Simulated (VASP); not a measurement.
Runs of VASP 6.6.1 on Ca. The structure is that of space group Fm-3m (No. 225), or close to it. The cells are those of the table. 

```csv
task,cell,gap on the mesh (eV),pressure (GPa)
electric field gradients,"a = 3.906 Å, angles 60.0°, 1 atom",none,0.0
electric field gradients,"a = 3.867 Å, angles 60.0°, 1 atom",none,0.6
single point,"a = 3.867 Å, angles 60.0°, 1 atom",none,0.6
single point,"a = 3.906 Å, angles 60.0°, 1 atom",none,0.0
single point,"a = 3.983 Å, angles 60.0°, 1 atom",none,-0.9
single point,"a = 3.827 Å, angles 60.0°, 1 atom",none,(a)
single point,"a = 3.945 Å, angles 60.0°, 1 atom",none,-0.5
```

Alike in all rows: level PBE; potentials or basis VASP PAW PBE potentials, release 64 (Ca_sv); no spin polarisation; k mesh 11 × 11 × 11; cutoff (eV) 520; smearing fermi-dirac 0.03 eV.

Estimate the missing entries.

(a) 1.2.

A gap of «none» marks levels without a gap at the run's occupations.

Cost: 7 timed runs behind this needed 13 to 24 s of wall time each (median 23 s), on one MPI rank of Intel Xeon Platinum 8259CL (Skylake/Cascade Lake). Launch command: `mpirun -np 1 vasp_std > vasp.out`. The hosts were shared with other jobs, which can slow a run.
